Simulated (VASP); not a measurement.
# Be2H3O (Cmmm) in VASP: relaxation of cell and atoms with PBE

Aim: the relaxation of cell and atoms of Be2H3O with PBE.

Program: VASP 6.6.1. These are calculated values, not measurements. Logs are shortened: lines on timing, memory, paths and dates and some standing lists are left out, and cuts for length are marked.

**1. The cell of the first run**

It takes space group Cmmm (No. 65, orthorhombic). Conventional cell: a = 4.159 Å, b = 6.985 Å, c = 3.227 Å, α = 90.00°, β = 90.00°, γ = 90.00°. Be (site symmetry 2/m) has 6 H at 2.02 to 2.03 Å and 2 Be at 2.08 Å and 4 O at 2.59 Å within 2.7 Å. H (site symmetry m2m) has 5 H at 1.97 to 2.42 Å and 4 Be at 2.02 Å and 3 O at 2.36 to 2.37 Å within 2.6 Å. Within 2.7 Å of H (site symmetry mmm) lie 4 H at 1.97 Å and 4 Be at 2.03 Å and 4 O at 2.63 Å. O (site symmetry mmm) has 10 H at 2.36 to 2.63 Å and 8 Be at 2.59 Å within 3.1 Å.

The cell was generated, and may not be a known phase.

**2. Relaxation of cell and atoms, PBE**

Contents of INCAR:

```
SYSTEM = Be2H3O
PREC = Accurate ; ENCUT = 600
EDIFF = 1E-7 ; ISMEAR = 0
SIGMA = 0.2 ; LREAL = .False.
LASPH = .True. ; NELM = 120
ALGO = Normal ; ISIF = 3
LWAVE = .False. ; LCHARG = .False.
GGA = PE ; IBRION = 2
NSW = 36 ; EDIFFG = -0.08
GGA_COMPAT = .False. ; NELMIN = 4
```

Contents of KPOINTS:

```
regular mesh
0
Gamma
  5 5 5
  0 0 0
```

Contents of POSCAR:

```
Be2H3O
1.0
    2.0795316100     -3.4923823300      0.0000000000
    2.0795316100      3.4923823300      0.0000000000
    0.0000000000      0.0000000000      3.2267442300
Be H O
2 3 1
Direct
    0.5000000000      0.0000000000      0.5000000000
    0.0000000000      0.5000000000      0.5000000000
    0.6610916900      0.3389083100      0.0000000000
    0.3389083100      0.6610916900      0.0000000000
    0.5000000000      0.5000000000      0.5000000000
    0.0000000000      0.0000000000      0.0000000000
```

Potentials or basis: VASP PAW PBE potentials, release 64 (Be, H, O).

Launch:

```sh
$ cat potpaw_PBE.64/Be/POTCAR potpaw_PBE.64/H/POTCAR potpaw_PBE.64/O/POTCAR > POTCAR
$ mpirun -np 1 vasp_std > vasp.out
```

OUTCAR:

```text
SYSTEM = Be2H3O
   PREC = Accurate
   ENCUT = 600
   EDIFF = 1E-7
   ISMEAR = 0
   LREAL = .False.
   LASPH = .True.
   NELM = 120
   ISIF = 3
   GGA = PE
   IBRION = 2
   NSW = 36
   EDIFFG = -0.08
   NELMIN = 4

 ion  position               nearest neighbor table
   1  0.500  0.000  0.500-   2 2.08   2 2.08
   2  0.000  0.500  0.500-   1 2.08   1 2.08
   3  0.661  0.339  0.000-
   4  0.339  0.661  0.000-
   5  0.500  0.500  0.500-
   6  0.000  0.000  0.000-

  LATTYP: Found a base centered orthorhombic cell.
 ALAT       =     4.1590632200
 B/A-ratio  =     1.6794081481
 C/A-ratio  =     0.7758343789

  Lattice vectors:

 A1 = (   2.0795316100,  -3.4923823300,   0.0000000000)
 A2 = (   2.0795316100,   3.4923823300,   0.0000000000)
 A3 = (   0.0000000000,   0.0000000000,   3.2267442300)

Analysis of symmetry for initial positions (statically):
=====================================================================
 Subroutine PRICEL returns:
 Original cell was already a primitive cell.

 Routine SETGRP: Setting up the symmetry group for a
 base centered orthorhombic supercell.

 Subroutine GETGRP returns: Found  8 space group operations
 (whereof  8 operations were pure point group operations)
 out of a pool of  8 trial point group operations.

The static configuration has the point symmetry D_2h.

Analysis of symmetry for dynamics (positions and initial velocities):
=====================================================================
 Subroutine PRICEL returns:
 Original cell was already a primitive cell.

 Routine SETGRP: Setting up the symmetry group for a
 base centered orthorhombic supercell.

 Subroutine GETGRP returns: Found  8 space group operations
 (whereof  8 operations were pure point group operations)
 out of a pool of  8 trial point group operations.

The dynamic configuration has the point symmetry D_2h.

 Subroutine INISYM returns: Found  8 space group operations
 (whereof  8 operations are pure point group operations),
 and found     1 'primitive' translations

----------------------------------------------------------------------------------------

                                     Primitive cell

  volume of cell :      46.8686

  direct lattice vectors                    reciprocal lattice vectors
     2.079531610 -3.492382330  0.000000000     0.240438759 -0.143168746  0.000000000
     2.079531610  3.492382330  0.000000000     0.240438759  0.143168746  0.000000000
     0.000000000  0.000000000  3.226744230     0.000000000  0.000000000  0.309909906

  length of vectors
     4.064626189  4.064626189  3.226744230     0.279835821  0.279835821  0.309909906

  position of ions in fractional coordinates (direct lattice)
     0.500000000  0.000000000  0.500000000
     0.000000000  0.500000000  0.500000000
     0.661091690  0.338908310  0.000000000
     0.338908310  0.661091690  0.000000000
     0.500000000  0.500000000  0.500000000
     0.000000000  0.000000000  0.000000000

  ion indices of the primitive-cell ions
   primitive index   ion index
                 1           1
                 2           2
                 3           3
                 4           4
                 5           5
                 6           6

----------------------------------------------------------------------------------------

 KPOINTS: regular mesh

Automatic generation of k-mesh.
 Grid dimensions read from file:
 generate k-points for:    5    5    5

 Generating k-lattice:

  Cartesian coordinates                     Fractional coordinates (reciprocal lattice)
     0.048087752 -0.028633749  0.000000000     0.200000000  0.000000000  0.000000000
     0.048087752  0.028633749  0.000000000     0.000000000  0.200000000  0.000000000
     0.000000000  0.000000000  0.061981981     0.000000000  0.000000000  0.200000000

  Length of vectors
     0.055967164  0.055967164  0.061981981

  Shift w.r.t. Gamma in fractional coordinates (k-lattice)
     0.000000000  0.000000000  0.000000000

 Subroutine IBZKPT returns following result:
 ===========================================

 Found     27 irreducible k-points:

 Following reciprocal coordinates:
            Coordinates               Weight
  0.000000  0.000000  0.000000      1.000000
  0.200000 -0.000000  0.000000      4.000000
  0.400000  0.000000  0.000000      4.000000
  0.200000  0.200000  0.000000      2.000000
  0.400000  0.200000  0.000000      4.000000
 -0.400000  0.200000  0.000000      4.000000
[... 16 lines left out ...]
  0.400000  0.200000  0.400000      8.000000
 -0.400000  0.200000  0.400000      8.000000
 [... further k-points ...]
   k-points           NKPTS =     27   k-points in BZ     NKDIM =     27   number of bands    NBANDS=     10
   number of dos      NEDOS =    301   number of ions     NIONS =      6
   total plane-waves  NPLWV =  28672
   dimension x,y,z NGX =    32 NGY =   32 NGZ =   28
   dimension x,y,z NGXF=    64 NGYF=   64 NGZF=   56
   ions per type =               2   3   1
   NGX,Y,Z   is equivalent  to a cutoff of  13.09, 13.09, 14.43 a.u.
   NGXF,Y,Z  is equivalent  to a cutoff of  26.18, 26.18, 28.85 a.u.
 SYSTEM =  Be2H3O
   PREC   = accura    normal or accurate (medium, high low for compatibility)
   ISTART =      0    job   : 0-new  1-cont  2-samecut
   ICHARG =      2    charge: 1-file 2-atom 10-const
   ISPIN  =      1    spin polarized calculation?
   LNONCOLLINEAR =      F non collinear calculations
   LSORBIT =      F    spin-orbit coupling
   LASPH  =      T    aspherical Exc in radial PAW
   ENCUT  =  600.0 eV  44.10 Ry    6.64 a.u.   8.12  8.12  6.44*2*pi/ulx,y,z
   NELM   =    120;   NELMIN=  4; NELMDL= -5     # of ELM steps
   EDIFF  = 0.1E-06   stopping-criterion for ELM
   LREAL  =      F    real-space projection
   EDIFFG = -.8E-01   stopping-criterion for IOM
   NSW    =     36    number of steps for IOM
   IBRION =      2    ionic relax: 0-MD 1-quasi-New 2-CG
   NFREE  =      1    steps in history (QN), initial steepest desc. (CG)
   ISIF   =      3    stress and relaxation
   ISYM   =      2    0-nonsym 1-usesym 2-fastsym
   POTIM  = 0.5000    time-step for ionic-motion
   TEBEG  =    0.0;   TEEND  =   0.0 temperature during run
   PSTRESS=    0.0 pullay stress
   NELECT =      13.0000    total number of electrons
   NUPDOWN=      -1.0000    fix difference up-down
   EMIN   =  10.00;   EMAX   =-10.00  energy-range for DOS
   EFERMI =   0.00;   METHOD = LEGACY
   ISMEAR =     0;   SIGMA  =   0.20  broadening in eV -4-tet -1-fermi 0-gaus
   EFERMI_NEDOS =   21; number of points for ismear=-14 and -15
   IALGO  =     38    algorithm
   IMIX   =      4    mixing-type and parameters
     AMIX     =   0.40;   BMIX     =  1.00
     AMIX_MAG =   1.60;   BMIX_MAG =  1.00
  volume/ion in A,a.u.               =       7.81        52.71
  Fermi-wavevector in a.u.,A,eV,Ry     =   1.067649  2.017565 15.508945  1.139875
  Thomas-Fermi vector in A             =   2.203273
   LORBIT       =      0    0 simple, 1 ext, 2 COOP (PROOUT), +10 PAW based schemes
   GGA     = PE    functional components
   LHFCALC =     F    Hartree Fock is set to
   AEXX    =    0.0000 exact exchange contribution
   IVDW    =     0    specifies the selected vdW correction
   LEPSILON=     F    determine dielectric tensor
   LRPA    =     F    only Hartree local field effects (RPA)
 conjugate gradient relaxation of ions
 non-spin polarized calculation
 Gauss-broadening in eV      SIGMA  =   0.20
  energy-cutoff  :      600.00
  volume of cell :       46.87
 maximum number of plane-waves:      1581
   NGX = 17   NGY = 17   NGZ = 13

--------------------------------------- Ionic step        1  -------------------------------------------

 number of electron      13.0000000 magnetization

 Free energy of the ion-electron system (eV)
  ---------------------------------------------------
  ext. energy  EPLUGINS =         0.00000000
  ---------------------------------------------------
  free energy    TOTEN  =       -18.12732597 eV

  energy without entropy =      -18.10397032  energy(sigma->0) =      -18.11564815

 E-fermi :   1.8283     XC(G=0):  -9.5708

 val. band max:        1.7826576112   @ k =  -0.4000   0.2000   0.4000
 cond. band min:       1.8698569251   @ k =   0.2000  -0.0000   0.2000
 fundamental gap:      0.0871993139
 Fermi energy:         1.8283325723

 k-point     1 :       0.0000    0.0000    0.0000
  band No.  band energies     occupation
      1     -14.9176      2.00000
      2      -6.1122      2.00000
      3      -1.7620      2.00000
      4      -0.6339      2.00000
      5      -0.2781      2.00000
      6       0.1743      2.00000
      7       2.2836      0.00129
      8       5.6142      0.00000
      9       6.1415      0.00000
     10       6.1485      0.00000
[... 733 lines left out ...]
  FREE ENERGIE OF THE ION-ELECTRON SYSTEM (eV)
  ---------------------------------------------------
  free  energy   TOTEN  =       -18.1956982741 eV

  energy  without entropy=      -18.1869829918  energy(sigma->0) =      -18.19134063

[... ionic steps 4 to 9 ...]

--------------------------------------- Ionic step       10  -------------------------------------------

 number of electron      13.0000001 magnetization

------------------------ aborting loop because EDIFF is reached ----------------------------------------

  FORCE on cell =-STRESS in cart. coord.  units (eV):
  Direction    XX          YY          ZZ          XY          YZ          ZX
  --------------------------------------------------------------------------------------
  -------------------------------------------------------------------------------------
  Total       -0.4336803     -0.2535468      0.1027168     -0.0000000      0.0000000      0.0000000
  in kB      -22.0189112    -12.8731337      5.2151620     -0.0000000      0.0000000      0.0000000
  external PRESSURE =      -9.8922943 kB  Pullay stress =       0.0000000 kB
[... 65 lines left out ...]
  energy  without entropy=      -21.0526160289  energy(sigma->0) =      -21.06089808

--------------------------------------- Ionic step       12  -------------------------------------------

 number of electron      13.0000002 magnetization

 Free energy of the ion-electron system (eV)
  ---------------------------------------------------
  ext. energy  EPLUGINS =         0.00000000
  ---------------------------------------------------
  free energy    TOTEN  =       -21.07202919 eV

  energy without entropy =      -21.05523162  energy(sigma->0) =      -21.06363040

 E-fermi :   6.5844     XC(G=0): -11.0698

 val. band max:        6.5710300762   @ k =   0.4000   0.4000   0.4000
 cond. band min:       6.6067575160   @ k =   0.2000   0.2000   0.0000
 fundamental gap:      0.0357274398
 Fermi energy:         6.5844042305

 k-point     1 :       0.0000    0.0000    0.0000
  band No.  band energies     occupation
      1     -13.5490      2.00000
      2      -5.4031      2.00000
      3      -1.4923      2.00000
      4       0.6439      2.00000
      5       2.4868      2.00000
      6       4.6615      2.00000
      7       7.5317      0.00000
      8       7.6990      0.00000
      9      11.7185      0.00000
     10      13.8367      0.00000
[... 332 lines left out ...]
  FREE ENERGIE OF THE ION-ELECTRON SYSTEM (eV)
  ---------------------------------------------------
  free  energy   TOTEN  =       -21.0720291892 eV

  energy  without entropy=      -21.0552316174  energy(sigma->0) =      -21.06363040

 reached required accuracy - stopping structural energy minimisation
```

Wall time 3.3 min (1 thread of Intel Xeon 8481C, shared host); peak memory 0.18 GiB.

Results:

| Item | Value |
| --- | --- |
| Free energy | -21.0720 eV |
| Relaxed volume | 5.21 Å³/atom |
| Relaxed cell | a = 3.634 Å, b = 3.634 Å, c = 2.460 Å, α = 90.00°, β = 90.00°, γ = 105.89° |
| Space group after relaxing (to 0.1 Å) | Cmmm (No. 65) |
| Energy gained by relaxing | 490.8 meV/atom |
| Ionic steps | 12 |
| Pressure after relaxing | -0.1 GPa |
| Band gap on the k mesh | zero (an odd number of electrons rules out a gap without spin polarisation) |

Step by step:
| step | energy change (eV) | largest force (eV/Å) | pressure (GPa) | volume (Å³) |
| --- | --- | --- | --- | --- |
| 1 | 0.0000 | 0.4534 | -20.92 | 46.87 |
| 2 | -1.5327 | 0.3057 | -17.77 | 40.16 |
| 3 | -0.0684 | 2.3444 | 89.41 | 22.71 |
| 4 | -2.5836 | 0.1960 | -8.20 | 34.25 |
| 5 | -2.7586 | 0.8064 | 10.66 | 29.64 |
| 6 | -2.8078 | 0.5719 | 2.32 | 31.25 |
| 7 | -2.8094 | 0.6115 | 3.64 | 30.96 |
| 8 | -2.8957 | 0.5007 | 1.40 | 31.24 |
| 9 | -2.9105 | 0.4184 | 0.48 | 31.39 |
| 10 | -2.9372 | 0.1858 | -0.99 | 31.56 |
| 11 | -2.9419 | 0.0385 | -1.78 | 31.65 |
| 12 | -2.9447 | 0.0017 | -0.12 | 31.24 |

Final structure:
```xyz
6
Lattice="2.1896 -2.9000 0.0000 2.1896 2.9000 0.0000 0.0000 0.0000 2.4599" Properties=species:S:1:pos:R:3 pbc="T T T"
Be    3.2844    1.4500    1.2300
Be    1.0948    1.4500    1.2300
H     2.1896   -0.8443    0.0000
H     2.1896    0.8443    0.0000
H     2.1896    0.0000    1.2300
O     2.1896    2.9000    0.0000
```

Levels at points of the mesh, in eV from the Fermi level:
```tsv
k point	band 4	band 5	band 6	band 7	band 8	band 9
(0.00, 0.00, 0.00)	-5.94	-4.10	-1.92	0.95	1.11	5.13
```

Caveat: the k points lie up to 0.51 Å⁻¹ apart in the final cell, too coarse for converged energies and pressures of a metal; the volume moved by over 15 % at a fixed basis, so the end points are rough; an odd number of electrons without spin polarisation forces a metal; a magnetic or distorted state may lie lower.

The gap in the log of VASP goes by the Fermi energy; the results here count the filled bands.